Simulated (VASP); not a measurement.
HPbNO4:

```xyz
14
Lattice="6.8588 0.0000 0.0000 0.0000 4.2287 0.0000 -3.3910 0.0000 7.2746" Properties=species:S:1:pos:R:3 pbc="T T T"
H    -0.1737    3.1715    3.6904
H     3.6414    1.0572    3.5842
Pb    1.1071    1.0572    2.0728
Pb    2.3607    3.1715    5.2018
N    -1.3602    3.1715    6.0792
N     4.8280    1.0572    1.1954
O     0.7313    3.1715    3.2982
O    -0.1410    3.1715    6.3217
O    -2.2099    3.1715    7.0227
O    -1.7846    3.1715    4.8707
O     2.7365    1.0572    3.9764
O     3.6087    1.0572    0.9529
O     5.6777    1.0572    0.2519
O     5.2524    1.0572    2.4039
```

Program: VASP 6.6.1. Alike in all runs: task single point; no spin polarisation; cell as given; k mesh 5 × 6 × 4; cutoff (eV) 520; smearing fermi-dirac 0.05 eV.

Order these runs on this cell by their pressure, lowest first.
A. level LDA; potentials or basis VASP PAW LDA potentials, release 64 (H, Pb_d, N, O)
B. level PBE; potentials or basis VASP PAW PBE potentials, release 64 (H, Pb_d, N, O)
C. level revPBE; potentials or basis VASP PAW PBE potentials, release 64 (H, Pb_d, N, O)

A (-4.7 GPa), B (0.6 GPa), C (2.5 GPa).

Caveats: the standard files for N, O and F lose accuracy on very short bonds; the PAW data sets were made with another functional, which shifts forces and pressure a little (at least some runs); the cell stands under tension (at least some runs).

Wall time of the runs with 14 atoms in the input: LDA single point, 12 min on one MPI rank of Intel Xeon (Emerald Rapids); revPBE single point, 12 min on one MPI rank of Intel Xeon (Emerald Rapids); PBE single point, 16 min on one MPI rank of Intel Xeon 8481C. Launch command: `mpirun -np 1 vasp_std > vasp.out`. This isn't a like-for-like benchmark. The hosts were shared with other jobs.
